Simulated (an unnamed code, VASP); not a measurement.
**CdO in VASP and in the unnamed code**

```xyz
2
Lattice="0.0000 2.3482 2.3482 2.3482 0.0000 2.3482 2.3482 2.3482 0.0000" Properties=species:S:1:pos:R:3 pbc="T T T"
Cd    0.0000    0.0000    0.0000
O     2.3482    2.3482    2.3482
```

Alike in both runs: task single point; functional PBE0; k mesh 6 × 6 × 6; occupations gaussian, width 0.05 eV; no spin polarisation.

|  | VASP | unnamed code |
| --- | --- | --- |
| version | VASP 6.6.1 | unnamed code |
| potentials or method | VASP PAW PBE potentials, release 64 (Cd_sv_GW, O) | scalar-relativistic, plane waves, PAW |
| plane-wave cutoff (eV) | 520 | 420 |
| valence electrons in the cell | 26 | 26 |

VASP gave:

* gap on the k mesh at the Fermi level (eV): 1.61
* least direct gap on the mesh (eV): 3.00

Problem. What did the unnamed code give for the same quantities?

Solution. gap on the k mesh at the Fermi level (eV): 1.59; least direct gap on the mesh (eV): 2.97.

The unnamed code's warnings: stress exchange threshold loose, stress scf threshold loose.

Run times:

- unnamed code: 11 s of wall time on 4 threads of an Arm Neoverse N1, started by `dft run input.yaml --threads 4 --pin off --max-ram 8192MiB --backend cpu --events-out ev --progress --plain --runs-dir out`.

Each time is that of a single run on a shared host, so it is rough. A time includes anything else that the run computed. The unnamed code was a development build. These times show the scale of the cost.
